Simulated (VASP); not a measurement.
A run of VASP 6.6.1 is set up as follows.

The input POSCAR:

```
AgI
1.0
    4.6495702974      0.0000000000      0.0000000000
   -2.3247851487      4.0266459942      0.0000000000
    0.0000000000      0.0000000000      7.5983660798
Ag I
2 2
Direct
    0.6666666667      0.3333333333      0.6275119056
    0.3333333333      0.6666666667      0.1275119056
    0.6666666667      0.3333333333      0.0024880944
    0.3333333333      0.6666666667      0.5024880944
```

The input INCAR.step1:

```
ALGO     = Normal         # electronic algorithm
EDIFF    = 1E-5           # SCF threshold, eV
ENCUT    = 550            # plane-wave cutoff, eV
GGA      = PE             # functional
GGA_COMPAT= False        
ISMEAR   = 0              # smearing method
LASPH    = True           # aspherical terms in the spheres
LCHARG   = False          # write CHGCAR
LREAL    = False          # projectors in reciprocal space
LWAVE    = True           # write WAVECAR
NBANDS   = 26             # bands
NELM     = 120            # most SCF steps
PREC     = Accurate       # precision mode
SIGMA    = 0.01           # smearing width, eV
```

File INCAR.step2:

```
ALGO     = Normal         # electronic algorithm
EDIFF    = 1E-6           # SCF threshold, eV
ENCUT    = 550            # plane-wave cutoff, eV
GGA_COMPAT= False        
ISIF     = 2              # what is computed and relaxed
ISMEAR   = 0              # smearing method
ISTART   = 1            
LASPH    = True           # aspherical terms in the spheres
LCHARG   = False          # write CHGCAR
LMIXTAU  = True         
LREAL    = False          # projectors in reciprocal space
LWAVE    = False          # write WAVECAR
METAGGA  = R2SCAN         # meta-GGA
NBANDS   = 26             # bands
NELM     = 120            # most SCF steps
PREC     = Accurate       # precision mode
SIGMA    = 0.01           # smearing width, eV
```

File KPOINTS:

```
k-points
0
Gamma
  6 6 4
```

Potentials or basis: VASP PAW PBE potentials, release 64 (Ag, I).

Command:

```sh
$ cat potpaw_PBE.64/Ag/POTCAR potpaw_PBE.64/I/POTCAR > POTCAR
$ cp INCAR.step1 INCAR
$ mpirun -np 1 vasp_std > vasp.out
$ cp INCAR.step2 INCAR
$ mpirun -np 1 vasp_std > vasp.out
```

Problem. What does it give for the pressure?

Solution. -0.1 GPa.

Problem. Estimate the band gap on the k mesh.

Solution. 1.83 eV.

Caveat: the PAW data sets were made with another functional, which shifts forces and pressure a little; spin-orbit coupling is left out, which moves the levels of the heavy elements.

The r2SCAN single point behind this (4 atoms in its input) took 7.2 min on one MPI rank of virtual AMD Turin. The host was shared with other jobs.
